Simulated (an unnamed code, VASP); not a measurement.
## Two plane-wave programs on Al5Cu3

```
Al Cu
1.0
     5.57390    0.00000    0.00000
     0.00000    5.57390    0.00000
     0.00000    0.00000    3.70785
Al Cu
5 3
Cartesian
  0.0000 0.0000 0.0000
  4.1545 1.4194 1.8539
  1.4194 4.1545 1.8539
  1.4194 1.4194 1.8539
  4.1545 4.1545 1.8539
  2.7869 2.7869 0.0000
  2.7869 0.0000 0.0000
  0.0000 2.7869 0.0000
```

Alike in both runs: task relaxation of cell and atoms; functional PBE; k mesh 6 × 6 × 8; occupations gaussian, width 0.1 eV; no spin polarisation.

|  | VASP | unnamed code |
| --- | --- | --- |
| version | VASP 6.6.1 | unnamed code |
| potentials or method | VASP PAW PBE potentials, release 64 (Al, Cu) | scalar-relativistic, plane waves, PAW |
| plane-wave cutoff (eV) | 600 | 420 |
| valence electrons in the cell | 48 | 72 |

```csv
,VASP,unnamed code,unnamed code less VASP
"gap on the k mesh at the Fermi level, each at its own relaxed structure (eV)",none,none,-
relaxed volume (Å³/atom),14.46,14.42,-0.035
relaxed length of the cell vector where the two differ most in proportion (Å),3.790,3.784,-0.0063
```

A gap of «none» marks a metal or a gap that the smearing closes. VASP's potentials hold 48 valence electrons a cell and the unnamed code's 72, so a difference there can come from the potentials and not from the codes.

Cost of the runs:

|  | VASP | unnamed code |
| --- | --- | --- |
| wall time | not given | 73 s |
| run on | 1 core | 1 thread |
| processor | Intel Xeon Platinum 8259CL (Skylake/Cascade Lake) | Arm Neoverse V2 |
| launch command | `mpirun -np 1 vasp_std > vasp.out` | `dft run input.yaml --threads 1 --pin off --max-ram 2560MiB --backend cpu --events-out ev --progress --plain --runs-dir out` |

Each time is that of a single run on a host shared with other jobs, which can slow it. The unnamed code's time covers its whole relaxation, of 5 steps. The unnamed code was a development build. These times show the scale of the cost.
